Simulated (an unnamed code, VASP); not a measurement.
Two plane-wave programs on Re

```
CELL_PARAMETERS angstrom
2.77482 0.00000 -0.30523
-1.38741 2.40307 -0.11172
-0.49326 -0.49326 4.48422
ATOMIC_POSITIONS crystal
Re 0.33333 0.66667 0.25000
Re 0.66667 0.33333 0.75000
```

Change from the starting cell: engineering shear strain xz -0.2200, engineering shear strain yz -0.2200.

Alike in both runs: task single point; functional PBE; k mesh 18 × 18 × 10; occupations gaussian, width 0.15 eV; no spin polarisation.

|  | VASP | unnamed code |
| --- | --- | --- |
| version | VASP 6.6.1 | unnamed code |
| potentials or method | VASP PAW PBE potentials, release 64 (Re) | scalar-relativistic, plane waves, PAW |
| plane-wave cutoff (eV) | 520 | 420 |
| valence electrons in the cell | 14 | 30 |

```tsv
	VASP	unnamed code	unnamed code less VASP
gap on the k mesh at the Fermi level (eV)	none	none	-
pressure (GPa)	25.9	26.7	+0.76
traceless stress, the component that is largest in VASP (GPa)	23.71	24.83	+1.119
rms of the force components (eV/Å)	1.063	1.133	+0.0702
```

Atom by atom the forces differ by 0.086 eV/Å (rms over components). A gap of «none» marks a metal or a gap that the smearing closes. VASP's potentials hold 14 valence electrons a cell and the unnamed code's 30, so a difference there can come from the potentials and not from the codes.

Neither program's run includes spin-orbit coupling.

Cost of the runs:

- unnamed code: 65 s of wall time on 1 thread of an Arm Neoverse N1, started by `dft run input.yaml --threads 1 --pin off --max-ram 2048MiB --backend cpu --events-out ev --progress --plain --runs-dir out`.

Each time is that of a single run on a shared host, so it is rough. A run may also have computed things that aren't shown. The unnamed code was a development build. These times show the scale of the cost.
